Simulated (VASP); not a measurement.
Runs of VASP 6.6.1 on YN. The structure is cubic, space group Pm-3m (No. 221). The conventional cell has a = 2.981 Å, b = 2.981 Å, c = 2.981 Å, α = 90.00°, β = 90.00°, γ = 90.00°. Within 3.4 Å of Y (site symmetry m-3m) lie 8 N at 2.58 Å and 6 Y at 2.98 Å. N (site symmetry m-3m) has 8 Y at 2.58 Å and 6 N at 2.98 Å within 3.4 Å. 

```tsv
level	potentials or basis	spin	k mesh	cutoff (eV)	gap on the mesh (eV)	pressure (GPa)
r2SCAN	VASP PAW PBE potentials, release 64 (Y_sv, N)	off	6 × 6 × 6	660	none	-0.1
LDA	VASP PAW LDA potentials, release 64 (Y_sv, N)	off	6 × 6 × 6	600	none	-7.8
r2SCAN	VASP PAW PBE potentials, release 64 (Y_sv, N)	off	8 × 8 × 8	660	none	(a)
PBE	VASP PAW PBE potentials, release 64 (Y_sv, N)	non-collinear, zero start, SOC	6 × 6 × 6	600	-	1.9
PBE	VASP PAW PBE potentials, release 64 (Y_sv, N)	off	6 × 6 × 6	600	none	1.9
```

Alike in all rows: task single point; cell as given; smearing fermi-dirac 0.02 eV.

**Question.** Fill in the values left out.

**Answer.** (a) 0.4.

Caveats: the PAW data sets were made with another functional, which shifts forces and pressure a little (at least some runs); the cell stands under tension (at least some runs).

A k mesh can miss the band edges, and rows without SOC leave out spin-orbit coupling on Y.

A gap of «none» marks levels without a gap at the run's occupations.

Wall time of the runs with 2 atoms in the input: LDA single point, 8.5 s; PBE single point, 9.6 s; PBE single point with spin-orbit coupling, 32 s; r2SCAN single point (2 runs), 51 to 99 s each. They ran on one MPI rank of AMD EPYC 7R43 (Zen 3). Launch command of the longest: `mpirun -np 1 vasp_std > vasp.out`. The times give a sense of scale, and aren't a controlled comparison. The hosts were shared, so the times are rough.
